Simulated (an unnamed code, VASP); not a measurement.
**Two plane-wave programs on W2AuN3**

```
W Au N
1.0
     3.06513    1.76965    3.20942
    -3.06513    1.76965    3.20942
     0.00000   -3.53931    3.20942
W Au N
2 1 3
Cartesian
  0.0000 0.0000 7.4739
  0.0000 0.0000 2.1543
  0.0000 0.0000 4.8141
  0.0000 -1.7697 1.6047
  1.5326 0.8848 1.6047
  -1.5326 0.8848 1.6047
```

Alike in both runs: functional PBE; k mesh 3 × 3 × 3; occupations gaussian, width 0.15 eV; no spin polarisation.

The unnamed code relaxed the structure, and its values are those at the end. VASP's run is a single point on that final structure, the one shown.

```csv
,VASP,unnamed code
version,VASP 6.6.1,unnamed code
potentials or method,"VASP PAW PBE potentials, release 64 (W_sv, Au_sv_GW, N)","scalar-relativistic, plane waves, PAW"
plane-wave cutoff (eV),700,420
valence electrons in the cell,62,62
```

The unnamed code gave:

| Item | Value |
| --- | --- |
| gap on the k mesh at the Fermi level (eV) | none |
| pressure (GPa) | 0.3 |
| rms of the force components (eV/Å) | 0.023 |

Question: Estimate VASP's values.

Answer: gap on the k mesh at the Fermi level (eV): none; pressure (GPa): 1.0; rms of the force components (eV/Å): 0.061.

A gap of «none» marks a metal or a gap that the smearing closes.

The k mesh is coarse, so the values compare programs but aren't converged. Neither program's run includes spin-orbit coupling.

Time and hardware:

- unnamed code: 17 s of wall time on 1 thread of an Arm Neoverse V1, started by `dft run input.yaml --threads 1 --pin off --max-ram 2560MiB --backend cpu --events-out ev --progress --plain --runs-dir out`.

Each run was timed once on a shared host, so it is rough. The unnamed code's time covers its whole relaxation, of 9 steps. The unnamed code was a development build. These times show the scale of the cost.
